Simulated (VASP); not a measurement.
Wanted: the native input for a VASP 6.6.1 run.

| Property | Result |
| --- | --- |
| Task | single point |
| Functional | PBE |
| Potentials or basis | VASP PAW PBE potentials, release 64 (Ni) |
| Cutoff | 520 eV |
| k mesh | 53 × 53 × 53 |
| Occupations | fermi-dirac, width 0.0612256 eV |
| Spin | no spin polarisation |
| Dipole correction | no |
| Further INCAR settings | ALGO = Normal; EDIFF = 1e-06; NBANDS = 11 |

The structure of Ni lies in POSCAR:

```
Ni
1.0
    0.0000000000      1.7681234766      1.7681234766
    1.7681234766      0.0000000000      1.7681234766
    1.7681234766      1.7681234766      0.0000000000
Ni
1
Direct
    0.0000000000      0.0000000000      0.0000000000
```

The input as run:

INCAR

```
SYSTEM = Ni
  PREC = Accurate
  ENCUT = 520
  EDIFF = 1E-6
  ISMEAR = -1
  SIGMA = 0.06122561905347299
  LREAL = .False.
  LASPH = .True.
  NELM = 100
  ALGO = Normal
  ISIF = 2
  LWAVE = .False.
  LCHARG = .False.
  GGA = PE
  NBANDS = 11
```

KPOINTS

```
regular mesh
0
Gamma
  53 53 53
  0 0 0
```

Potentials or basis: VASP PAW PBE potentials, release 64 (Ni).

Command:

```console
$ cat potpaw_PBE.64/Ni/POTCAR > POTCAR
$ mpirun -np 1 vasp_std > vasp.out
```

Results of the run:

```yaml
Pressure: -3.8 GPa
Band_gap_on_the_k_mesh: zero (band 5 reaches 9.12 eV, above the bottom of band 6 at 8.18 eV)
```

Caveat: the run has no spin polarisation.

Wall time 4.1 min on 1 thread of Intel(R) Xeon(R) Platinum 8488C (Sapphire Rapids), with other jobs on the host, peak memory 0.54 GiB.
